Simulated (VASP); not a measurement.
# PbO2 (I4_1/amd) in VASP: single point with r2SCAN

Aim: the single point of PbO2 with r2SCAN.

All numbers are computed with VASP 6.6.1; they aren't measurements. Logs are shortened: lines on timing, memory, paths and dates and some standing lists are left out, and cuts for length are marked.

**1. The cell of the first run**

It takes space group I4_1/amd (No. 141, tetragonal). Conventional cell: a = 4.228 Å, b = 4.228 Å, c = 10.744 Å, α = 90.00°, β = 90.00°, γ = 90.00°. Pb (site symmetry -4m2) has 6 O at 2.17 to 2.18 Å within 2.9 Å. Within 2.9 Å of O (site symmetry 2mm) lie 3 Pb at 2.17 to 2.18 Å and 2 O at 2.68 Å.

**2. Single point, r2SCAN**

Contents of POSCAR:

```
PbO2
1.0
   -2.1139076714      2.1139076714      5.3717754171
    2.1139076714     -2.1139076714      5.3717754171
    2.1139076714      2.1139076714     -5.3717754171
Pb O
2 4
Direct
    0.0000000000      0.0000000000      0.0000000000
    0.7500000000      0.2500000000      0.5000000000
    0.7979587237      0.7979587237      0.0000000000
    0.2020412763      0.2020412763      0.0000000000
    0.9520412763      0.4520412763      0.5000000000
    0.5479587237      0.0479587237      0.5000000000
```

Contents of INCAR.step1:

```
SYSTEM = PbO2
PREC = Accurate
ENCUT = 520
ISMEAR = 0
SIGMA = 0.1
LREAL = .False.
LASPH = .True.
NELM = 100
NBANDS = 35
GGA = PE
ALGO = Normal
EDIFF = 1E-4
LWAVE = .True.
LCHARG = .False.
```

Contents of INCAR.step2:

```
SYSTEM = PbO2
PREC = Accurate
ENCUT = 520
EDIFF = 1E-6
ISMEAR = 0
SIGMA = 0.1
LREAL = .False.
LASPH = .True.
NELM = 100
ALGO = Normal
ISIF = 2
LWAVE = .False.
LCHARG = .False.
METAGGA = R2SCAN
LMIXTAU = .True.
NBANDS = 35
ISTART = 1
```

Contents of KPOINTS:

```
Automatic mesh
0
Gamma
  12 12 12
  0 0 0
```

Potentials or basis: VASP PAW PBE potentials, release 64 (Pb_d, O).

Launch:

```bash
$ cat potpaw_PBE.64/Pb_d/POTCAR potpaw_PBE.64/O/POTCAR > POTCAR
$ cp INCAR.step1 INCAR
$ mpirun -np 1 vasp_std > vasp.out
$ cp INCAR.step2 INCAR
$ mpirun -np 1 vasp_std > vasp.out
```

OUTCAR:

```text
SYSTEM = PbO2
   PREC = Accurate
   ENCUT = 520
   EDIFF = 1E-6
   ISMEAR = 0
   LREAL = .False.
   LASPH = .True.
   NELM = 100
   ISIF = 2
   METAGGA = R2SCAN
   ISTART = 1

 ion  position               nearest neighbor table
   1  0.000  0.000  0.000-   3 2.17   4 2.17   6 2.18   5 2.18   6 2.18   5 2.18   2 3.42   2 3.42
                             2 3.42   2 3.42
   2  0.750  0.250  0.500-   5 2.17   6 2.17   3 2.18   4 2.18   3 2.18   4 2.18   1 3.42   1 3.42
                             1 3.42   1 3.42
   3  0.798  0.798  0.000-   1 2.17   2 2.18   2 2.18
   4  0.202  0.202  0.000-   1 2.17   2 2.18   2 2.18
   5  0.952  0.452  0.500-   2 2.17   1 2.18   1 2.18
   6  0.548  0.048  0.500-   2 2.17   1 2.18   1 2.18

  LATTYP: Found a body centered tetragonal cell.
 ALAT       =     4.2278153428
 C/A-ratio  =     2.5411589587

  Lattice vectors:

 A1 = (  -2.1139076714,   2.1139076714,   5.3717754171)
 A2 = (   2.1139076714,  -2.1139076714,   5.3717754171)
 A3 = (   2.1139076714,   2.1139076714,  -5.3717754171)

Analysis of symmetry for initial positions (statically):
=====================================================================
 Subroutine PRICEL returns:
 Original cell was already a primitive cell.

 Routine SETGRP: Setting up the symmetry group for a
 body centered tetragonal supercell.

 Subroutine GETGRP returns: Found 16 space group operations
 (whereof  8 operations were pure point group operations)
 out of a pool of 16 trial point group operations.

The static configuration has the point symmetry D_2d.
 The point group associated with its full space group is D_4h.

Analysis of symmetry for dynamics (positions and initial velocities):
=====================================================================
 Subroutine PRICEL returns:
 Original cell was already a primitive cell.

 Routine SETGRP: Setting up the symmetry group for a
 body centered tetragonal supercell.

 Subroutine GETGRP returns: Found 16 space group operations
 (whereof  8 operations were pure point group operations)
 out of a pool of 16 trial point group operations.

The dynamic configuration has the point symmetry D_2d.
 The point group associated with its full space group is D_4h.

[... 98 lines left out ...]
   ISTART =      1    job   : 0-new  1-cont  2-samecut
   ICHARG =      0    charge: 1-file 2-atom 10-const
   ISPIN  =      1    spin polarized calculation?
   LNONCOLLINEAR =      F non collinear calculations
   LSORBIT =      F    spin-orbit coupling
   LASPH  =      T    aspherical Exc in radial PAW
   ENCUT  =  520.0 eV  38.22 Ry    6.18 a.u.  11.43 11.43 11.43*2*pi/ulx,y,z
   NELM   =    100;   NELMIN=  2; NELMDL=  0     # of ELM steps
   EDIFF  = 0.1E-05   stopping-criterion for ELM
   LREAL  =      F    real-space projection
   EDIFFG = 0.1E-04   stopping-criterion for IOM
   NSW    =      0    number of steps for IOM
   IBRION =     -1    ionic relax: 0-MD 1-quasi-New 2-CG
   NFREE  =      0    steps in history (QN), initial steepest desc. (CG)
   ISIF   =      2    stress and relaxation
   ISYM   =      2    0-nonsym 1-usesym 2-fastsym
   POTIM  = 0.5000    time-step for ionic-motion
   TEBEG  =    0.0;   TEEND  =   0.0 temperature during run
   PSTRESS=    0.0 pullay stress
   NELECT =      52.0000    total number of electrons
   NUPDOWN=      -1.0000    fix difference up-down
   EMIN   =  10.00;   EMAX   =-10.00  energy-range for DOS
   EFERMI =   0.00;   METHOD = LEGACY
   ISMEAR =     0;   SIGMA  =   0.10  broadening in eV -4-tet -1-fermi 0-gaus
   EFERMI_NEDOS =   21; number of points for ismear=-14 and -15
   IALGO  =     38    algorithm
   IMIX   =      4    mixing-type and parameters
     AMIX     =   0.40;   BMIX     =  1.00
     AMIX_MAG =   1.60;   BMIX_MAG =  1.00
  volume/ion in A,a.u.               =      16.00       107.99
  Fermi-wavevector in a.u.,A,eV,Ry     =   1.334420  2.521689 24.227591  1.780678
  Thomas-Fermi vector in A             =   2.463203
   LORBIT       =      0    0 simple, 1 ext, 2 COOP (PROOUT), +10 PAW based schemes
   METAGGA = R2SCAN    functional components
   LHFCALC =     F    Hartree Fock is set to
   AEXX    =    0.0000 exact exchange contribution
   IVDW    =     0    specifies the selected vdW correction
   LEPSILON=     F    determine dielectric tensor
   LRPA    =     F    only Hartree local field effects (RPA)
 non-spin polarized calculation
 Gauss-broadening in eV      SIGMA  =   0.10
  energy-cutoff  :      520.00
  volume of cell :       96.02
 maximum number of plane-waves:      2607
 NGX is ok and might be reduce to    48
   NGX = 23   NGY = 23   NGZ = 23

 number of electron      52.0000003 magnetization

 Free energy of the ion-electron system (eV)
  ---------------------------------------------------
  ext. energy  EPLUGINS =         0.00000000
  ---------------------------------------------------
  free energy    TOTEN  =      -141.79782938 eV

  energy without entropy =     -141.79762574  energy(sigma->0) =     -141.79772756

 E-fermi :   2.4200     XC(G=0): -10.4251

 val. band max:        2.3984743943   @ k =   0.0000   0.0000   0.0000
 cond. band min:       2.6177714595   @ k =  -0.0833  -0.0833   0.0833
 fundamental gap:      0.2192970652
 Fermi energy:         2.4199868289

 k-point     1 :       0.0000    0.0000    0.0000
  band No.  band energies     occupation
      1     -16.5918      2.00000
      2     -16.3017      2.00000
      3     -16.2571      2.00000
      4     -15.8674      2.00000
      5     -13.2475      2.00000
      6     -13.1694      2.00000
[... 901 lines left out ...]
     34      13.5382      0.00000
     35      14.5311      0.00000

 [... further k-points ...]
[... 5 lines left out ...]
  --------------------------------------------------------------------------------------
  -------------------------------------------------------------------------------------
  Total        0.4403152      0.4403152      0.6498781      0.0000000      0.0000000      0.0000000
  in kB        7.3472426      7.3472426     10.8440780      0.0000000      0.0000000      0.0000000
  external PRESSURE =       8.5128544 kB  Pullay stress =       0.0000000 kB

 VOLUME and BASIS-vectors are now :
 -----------------------------------------------------------------------------
  energy-cutoff  :      520.00
  volume of cell :       96.02
      direct lattice vectors                 reciprocal lattice vectors
    -2.113907671  2.113907671  5.371775417     0.000000000  0.236528779  0.093079096
     2.113907671 -2.113907671  5.371775417     0.236528779  0.000000000  0.093079096
     2.113907671  2.113907671 -5.371775417     0.236528779  0.236528779  0.000000000

 POSITION                                       TOTAL-FORCE (eV/Angst)
 -----------------------------------------------------------------------------------
      0.00000      0.00000      0.00000        -0.000000     -0.000000     -0.000000
      0.00000      2.11391      2.68589        -0.000000     -0.000000      0.000000
      0.00000      0.00000      8.57291         0.000000     -0.000000     -0.043138
      0.00000      0.00000      2.17064         0.000000     -0.000000      0.043138
      0.00000      2.11391      4.85653        -0.000000      0.000000      0.043138
      0.00000      2.11391      0.51525        -0.000000      0.000000     -0.043138
 -----------------------------------------------------------------------------------
    total drift:                               -0.000000     -0.000000      0.000000

  FREE ENERGIE OF THE ION-ELECTRON SYSTEM (eV)
  ---------------------------------------------------
  free  energy   TOTEN  =      -141.7978293806 eV

  energy  without entropy=     -141.7976257393  energy(sigma->0) =     -141.79772756
```

OSZICAR.step1:

```text
N       E                     dE             d eps       ncg     rms          rms(c)
DAV:   1     0.683762430375E+03    0.68376E+03   -0.25655E+04 11410   0.175E+03
DAV:   2     0.589100925715E+02   -0.62485E+03   -0.59119E+03 12362   0.486E+02
DAV:   3    -0.323906981146E+02   -0.91301E+02   -0.88402E+02 13476   0.206E+02
DAV:   4    -0.372471827918E+02   -0.48565E+01   -0.48079E+01 14427   0.504E+01
DAV:   5    -0.374241227939E+02   -0.17694E+00   -0.17654E+00 14622   0.997E+00    0.143E+01
DAV:   6    -0.314756778064E+02    0.59484E+01   -0.18759E+01 17350   0.522E+01    0.455E+00
DAV:   7    -0.315188356977E+02   -0.43158E-01   -0.18449E+00 13392   0.100E+01    0.282E+00
DAV:   8    -0.315213270203E+02   -0.24913E-02   -0.40919E-01 17636   0.632E+00    0.125E+00
DAV:   9    -0.314900226456E+02    0.31304E-01   -0.92480E-02 17917   0.413E+00    0.142E-01
DAV:  10    -0.314923646461E+02   -0.23420E-02   -0.12165E-02 11937   0.600E-01    0.126E-01
DAV:  11    -0.314923872454E+02   -0.22599E-04   -0.30794E-04 13612   0.192E-01
   1 F= -.31492387E+02 E0= -.31491910E+02  d E =-.954631E-03
```

It took 72 min on 1 thread of Oxide Virtual Turin-like, shared host; peak memory 0.61 GiB.

Results:

| Property | Result |
| --- | --- |
| Free energy | -141.7978 eV |
| Pressure | 0.9 GPa |
| Largest force | 0.043 eV/Å |
| Band gap on the k mesh | 0.17 eV (least direct gap 0.55 eV) |

Forces on the atoms (eV/Å):
```
Pb   0.000  0.000  0.000
Pb   0.000  0.000  0.000
O    0.000  0.000 -0.043
O    0.000  0.000  0.043
O    0.000  0.000  0.043
O    0.000  0.000 -0.043
```

Caveat: the PAW data sets were made with another functional, which shifts forces and pressure a little; spin-orbit coupling is left out, which moves the levels of the heavy elements.

The gap in the log of VASP goes by the Fermi energy; the results here count the filled bands.